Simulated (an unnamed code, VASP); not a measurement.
**Two plane-wave programs on CO2**

Contents of INCAR:

```
  PREC = Accurate
  ENCUT = 1340
  EDIFF = 1E-6
  ISMEAR = 0
  SIGMA = 0.014
  LREAL = False
  LASPH = True
  NELM = 120
  ALGO = Normal
  ISIF = 2
  LWAVE = False
  LCHARG = True
  GGA = PE
  LELF = True
  LVHAR = True
  NBANDS = 25
  GGA_COMPAT = False
```

File KPOINTS:

```
Automatic mesh
0
Gamma
  9 9 9
```

File POSCAR:

```
CO2
1.0
   -1.9747270000      1.9747270000      3.0140580000
    1.9747270000     -1.9747270000      3.0140580000
    1.9747270000      1.9747270000     -3.0140580000
O C
4 2
Direct
    0.8750000000      0.9597980000      0.5847980000
    0.3750000000      0.2902020000      0.4152020000
    0.0402020000      0.6250000000      0.9152020000
    0.7097980000      0.1250000000      0.0847980000
    0.0000000000      0.0000000000      0.0000000000
    0.7500000000      0.2500000000      0.5000000000
```

The input input.yaml:

```yaml
crystal:
  lattice:
    - [-1.974727, 1.974727, 3.014058]
    - [1.974727, -1.974727, 3.014058]
    - [1.974727, 1.974727, -3.014058]
  atoms:
    - { symbol: O, position: [0.875, 0.959798, 0.584798] }
    - { symbol: O, position: [0.375, 0.290202, 0.415202] }
    - { symbol: O, position: [0.040202, 0.625, 0.915202] }
    - { symbol: O, position: [0.709798, 0.125, 0.084798] }
    - { symbol: C, position: [0.0, 0.0, 0.0] }
    - { symbol: C, position: [0.75, 0.25, 0.5] }
hamiltonian:
  xc: pbe
  pseudopotentials: { kind: paw }
kpoints:
  mp_grid: { grid: [9, 9, 9] }
scf:
  occupations: { method: gaussian, width: 0.014 }
output:
  forces: true
  stress: true
  eigenvalues: true
```

Alike in both runs: task single point; functional PBE; k mesh 9 × 9 × 9; occupations gaussian, width 0.014 eV; no spin polarisation.

```csv
,VASP,unnamed code
version,VASP 6.6.1,unnamed code
potentials or method,"VASP PAW PBE potentials, release 64 (O_h, C_h)",unnamed-code PAW
plane-wave cutoff (eV),1340,420
valence electrons in the cell,32,32
```

```csv
,VASP,unnamed code,unnamed code less VASP
gap on the k mesh at the Fermi level (eV),7.71,7.72,+0.011
least direct gap on the mesh (eV),8.15,8.15,+0.005
pressure (GPa),-0.8,-0.4,+0.34
"traceless stress, the component that is largest in VASP (GPa)",-1.08,-1.03,+0.049
rms of the force components (eV/Å),0.006,0.008,+0.0016
```

Atom by atom the forces differ by 0.002 eV/Å (rms over components).

Noted on the unnamed code's run: Pulay correction over one GPa; odd divisions of the mesh miss points on the zone boundary, where band edges often lie, so the gap on the mesh can be too wide.

Cost of the runs:

|  | VASP | unnamed code |
| --- | --- | --- |
| wall time | not given | 1.7 s |
| run on | 1 core | 2 threads |
| processor | Intel Xeon Platinum 8488C (Sapphire Rapids) | Intel Xeon 6975P-C (Granite Rapids) |
| launch command | `mpirun -np 1 vasp_std > vasp.out` | `dft run input.yaml --threads 2 --pin off --max-ram 5632MiB --backend cpu --events-out ev --progress --plain --runs-dir out` |

Each run was timed once on a host shared with other jobs, which can slow it. A run may also have computed things that aren't shown. The unnamed code was a development build. These times show the scale of the cost.
